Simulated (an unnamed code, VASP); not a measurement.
One calculation of Co, two programs

File INCAR:

```
SYSTEM = Co
PREC = Accurate
ENCUT = 520
EDIFF = 1E-6
ISMEAR = -1
SIGMA = 0.1
LREAL = .FALSE.
LASPH = .TRUE.
NELM = 150
ALGO = Normal
ISIF = 2
LWAVE = .FALSE.
LCHARG = .FALSE.
LNONCOLLINEAR = .TRUE.
MAGMOM = 0 0 0
LORBIT = 11
LSORBIT = .TRUE.
GGA_COMPAT = .FALSE.
LORBMOM = .TRUE.
LMAXMIX = 4
NBANDS = 20
```

KPOINTS

```
regular mesh
0
G
  14 14 14
  0 0 0
```

POSCAR

```
Co
1.0
    2.2247716226      0.0000000000      0.0000000000
    0.0000000000      2.2247716226      0.0000000000
    0.0000000000      0.0000000000      2.2247716226
Co
1
Direct
    0.0000000000      0.0000000000      0.0000000000
```

Input for the unnamed code:

```yaml
crystal:
  lattice:
    - [2.2247716226, 0.0, 0.0]
    - [0.0, 2.2247716226, 0.0]
    - [0.0, 0.0, 2.2247716226]
  atoms:
    - { symbol: Co, position: [0.0, 0.0, 0.0] }
hamiltonian:
  xc: lda
  pseudopotentials:
    kind: paw_fr
    paw:
      Co: "pseudopotentials/Co.paw"
basis:
  ecutwfc: 420
  fft_grid_basis: typed
kpoints:
  mp_grid: { grid: [14, 14, 14], shift: [0, 0, 0] }
magnetization:
  noncollinear: true
  spin_orbit: true
scf:
  occupations: { method: fermi_dirac, width: 0.1 }
output:
  write_density: true
  write_potential: true
  elf: true
  volumetric_format: npy
```

Alike in both runs: task single point; functional LDA; k mesh 14 × 14 × 14; occupations fermi-dirac, width 0.1 eV; non-collinear spin, spin-orbit coupling.

|  | VASP | unnamed code |
| --- | --- | --- |
| version | VASP 6.6.1 | unnamed code |
| potentials or method | VASP PAW LDA potentials, release 64 (Co), cutoff 520 eV | plane waves (420 eV) with PAW, fully relativistic with spin-orbit coupling |
| valence electrons in the cell | 9 | 17 |

```csv
,VASP,unnamed code,unnamed code less VASP
net moment per atom (μB),0.00,0.00,0.000
```

LDA's correlation is that of Perdew and Zunger in VASP and of Perdew and Wang (1992) in the unnamed code. VASP's potentials hold 9 valence electrons a cell and the unnamed code's 17, so a difference there can come from the potentials and not from the codes.

Run times:

- unnamed code: 4.1 s of wall time on 2 threads of an Arm Neoverse V1.

Each time is that of a single run on a host shared with other jobs, which can slow it. A run may also have computed things that aren't shown. The unnamed code was a development build.
